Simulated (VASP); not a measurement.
A run of VASP 6.6.1 is set up as follows.

POSCAR

```
MgS
1.0
    0.0000000000      2.6188799723      2.6188799723
    2.6188799723      0.0000000000      2.6188799723
    2.6188799723      2.6188799723      0.0000000000
S Mg
1 1
Direct
    0.5000000000      0.5000000000      0.5000000000
    0.0000000000      0.0000000000      0.0000000000
```

File INCAR.step1:

```
SYSTEM = MgS
PREC     = Accurate       ! precision mode
ENCUT    = 520            ! plane-wave cutoff, eV
EDIFF    = 1E-5           ! SCF threshold, eV
ISMEAR   = -1             ! smearing method
SIGMA    = 0.05           ! smearing width, eV
LREAL    = .False.        ! projectors in reciprocal space
LASPH    = .True.         ! aspherical terms in the spheres
NELM     = 60             ! most SCF steps
ALGO     = Normal         ! electronic algorithm
ISIF     = 2              ! what is computed and relaxed
LWAVE    = .True.         ! write WAVECAR
NBANDS   = 11             ! bands
GGA      = PE             ! functional
```

The input INCAR.step2:

```
SYSTEM = MgS
PREC     = Accurate       ! precision mode
ENCUT    = 520            ! plane-wave cutoff, eV
EDIFF    = 1E-7           ! SCF threshold, eV
ISMEAR   = -1             ! smearing method
SIGMA    = 0.05           ! smearing width, eV
LREAL    = .False.        ! projectors in reciprocal space
LASPH    = .True.         ! aspherical terms in the spheres
NELM     = 60             ! most SCF steps
ALGO     = Normal         ! electronic algorithm
ISIF     = 2              ! what is computed and relaxed
LWAVE    = .False.        ! write WAVECAR
LCHARG   = .True.         ! write CHGCAR
GGA      = PE             ! functional
LHFCALC  = .True.         ! exact exchange
AEXX     = 0.25           ! exact-exchange fraction
PRECFOCK = Normal       
LELF     = .True.         ! ELF
LVHAR    = .True.       
NBANDS   = 11             ! bands
ISTART   = 1
```

File KPOINTS:

```
Automatic mesh
0
Gamma
  6 6 6
  0 0 0
```

Potentials or basis: VASP PAW PBE potentials, release 64 (S, Mg).

The run is started by

```console
$ cat potpaw_PBE.64/S/POTCAR potpaw_PBE.64/Mg/POTCAR > POTCAR
$ cp INCAR.step1 INCAR
$ mpirun -np 1 vasp_std > vasp.out
$ cp INCAR.step2 INCAR
$ mpirun -np 1 vasp_std > vasp.out
```

What does it give for the band gap on the k mesh?

4.44 eV (least direct gap 5.34 eV).

What does it give for the pressure?

-2.2 GPa.

Caveat: the PAW data sets were made with another functional, which shifts forces and pressure a little. A k mesh can miss the band edges.

Run time: the PBE0 single point behind this (2 atoms in its input) needed 6.9 min of wall time on one MPI rank of Intel Xeon 6975P-C (Granite Rapids). The host was shared with other jobs.
